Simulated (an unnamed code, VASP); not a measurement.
**One calculation of TeAs2, two programs**

```
CELL_PARAMETERS angstrom
-3.55645 3.55645 2.94052
3.55645 -3.55645 2.94052
3.55645 3.55645 -2.94052
ATOMIC_POSITIONS crystal
Te 0.75000 0.25000 0.50000
Te 0.00000 0.00000 0.00000
As 0.37500 0.62500 0.25000
As 0.37500 0.12500 0.75000
As 0.37500 0.62500 0.75000
As 0.87500 0.62500 0.25000
```

Alike in both runs: task single point; functional PBEsol; k mesh 8 × 8 × 8; occupations methfessel-paxton of order 1, width 0.1 eV; no spin polarisation.

|  | VASP | unnamed code |
| --- | --- | --- |
| version | VASP 6.6.1 | unnamed code |
| potentials or method | VASP PAW PBE potentials, release 64 (Te, As) | scalar-relativistic, plane waves, PAW |
| plane-wave cutoff (eV) | 520 | 420 |
| valence electrons in the cell | 32 | 92 |

The unnamed code gave:

| Item | Value |
| --- | --- |
| gap on the k mesh at the Fermi level (eV) | none |
| pressure (GPa) | -3.8 |
| traceless stress, the component that is largest in VASP (GPa) | -0.86 |

Problem. What did VASP give for the same quantities?

Solution. gap on the k mesh at the Fermi level (eV): none; pressure (GPa): -3.7; traceless stress, the component that is largest in VASP (GPa): -0.81.

VASP's potentials were made for PBE, not for PBEsol. A gap of «none» marks a metal or a gap that the smearing closes. VASP's potentials hold 32 valence electrons a cell and the unnamed code's 92, so a difference there can come from the potentials and not from the codes.

Spin-orbit coupling is off throughout.

Cost of the runs:

- unnamed code: 8.4 s of wall time on 1 thread of an AMD EPYC 9R45 (Zen 5), started by `dft run input.yaml --threads 1 --pin off --max-ram 2560MiB --backend cpu --events-out ev --progress --plain --runs-dir out`.

Each run was timed once on a host shared with other jobs, which can slow it. A run may also have computed things that aren't shown. The unnamed code was a development build.
